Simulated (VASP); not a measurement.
A run of VASP 6.6.1 is set up as follows.

The input INCAR:

```
SYSTEM = MgGe2N3
  PREC = Accurate
  ENCUT = 600
  EDIFF = 1E-6
  ISMEAR = 0
  SIGMA = 0.2
  LREAL = .FALSE.
  LASPH = .TRUE.
  NELM = 120
  ALGO = Normal
  ISIF = 2
  LWAVE = .FALSE.
  LCHARG = .FALSE.
  GGA = PE
  NBANDS = 32
  GGA_COMPAT = .FALSE.
```

KPOINTS

```
Automatic mesh
0
G
  4 4 4
  0 0 0
```

POSCAR

```
MgGe2N3
1.0
    5.6460843557      0.0000000031      0.0000000000
   -2.8230421805      4.8896524823      0.0000000000
    0.0000000000      0.0000000000      3.7752875548
Mg Ge N
1 2 3
Direct
    0.0000000000      0.0000000000      0.0000000000
    0.3333333333      0.6666666667      0.0000000000
    0.6666666667      0.3333333333      0.0000000000
    0.3550149105      0.0000000000      0.0000000000
    0.0000000000      0.3550149105      0.0000000000
    0.6449850895      0.6449850895      0.0000000000
```

Potentials or basis: VASP PAW PBE potentials, release 64 (Mg, Ge_d, N).

Run with:

```console
$ cat potpaw_PBE.64/Mg/POTCAR potpaw_PBE.64/Ge_d/POTCAR potpaw_PBE.64/N/POTCAR > POTCAR
$ mpirun -np 1 vasp_std > vasp.out
```

Estimate the band gap on the k mesh.

zero (an odd number of electrons rules out a gap without spin polarisation).

Estimate the pressure.

-0.1 GPa.

Forces on the atoms (eV/Å):
```
Mg   0.000  0.000  0.000
Ge   0.000  0.000  0.000
Ge   0.000  0.000  0.000
N   -0.002  0.000  0.000
N    0.001 -0.002  0.000
N    0.001  0.002  0.000
```

Caveat: the k points lie up to 0.42 Å⁻¹ apart, too coarse for converged energies and pressures of a metal; an odd number of electrons without spin polarisation forces a metal; a magnetic or distorted state may lie lower.

Time and hardware: the PBE single point behind this (6 atoms in its input) took 60 s of wall time on one MPI rank of Intel Xeon 8481C. The host was shared with other jobs, which can slow a run.
